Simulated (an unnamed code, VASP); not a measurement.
**TiAl3 in VASP and in the unnamed code**

```
Ti Al
1.0
    -1.92238    1.92238    4.31186
     1.92238   -1.92238    4.31186
     1.92238    1.92238   -4.31186
Ti Al
1 3
Direct
  0.00000 0.00000 0.00000
  0.50000 0.50000 0.00000
  0.75000 0.25000 0.50000
  0.25000 0.75000 0.50000
```

Alike in both runs: functional PBE; k mesh 14 × 14 × 14; occupations methfessel-paxton of order 1, width 0.1 eV; no spin polarisation.

The unnamed code relaxed the structure, and its values are those at the end. VASP's run is a single point on that final structure, the one shown.

|  | VASP | unnamed code |
| --- | --- | --- |
| version | VASP 6.6.1 | unnamed code |
| potentials or method | VASP PAW PBE potentials, release 64 (Ti_sv, Al) | plane-wave PAW DFT |
| plane-wave cutoff (eV) | 500 | 420 |
| valence electrons in the cell | 21 | 21 |

VASP gave:

* pressure (GPa): -0.1

Question: Estimate the unnamed code's values.

Answer: Pressure (GPa): 0.0.

With one functional, cell and mesh, what is left measures potentials, basis and numerics.

How long it took:

- unnamed code: 16 s of wall time on 4 threads of an Intel Xeon Platinum 8259CL (Skylake/Cascade Lake), started by `dft run input.yaml --threads 4 --pin off --max-ram 9420MiB --backend cpu --events-out ev --progress --plain --runs-dir out`.

Each run was timed once on a shared host, so it is rough. The unnamed code's time covers its whole relaxation, of 4 steps. The unnamed code was a development build.
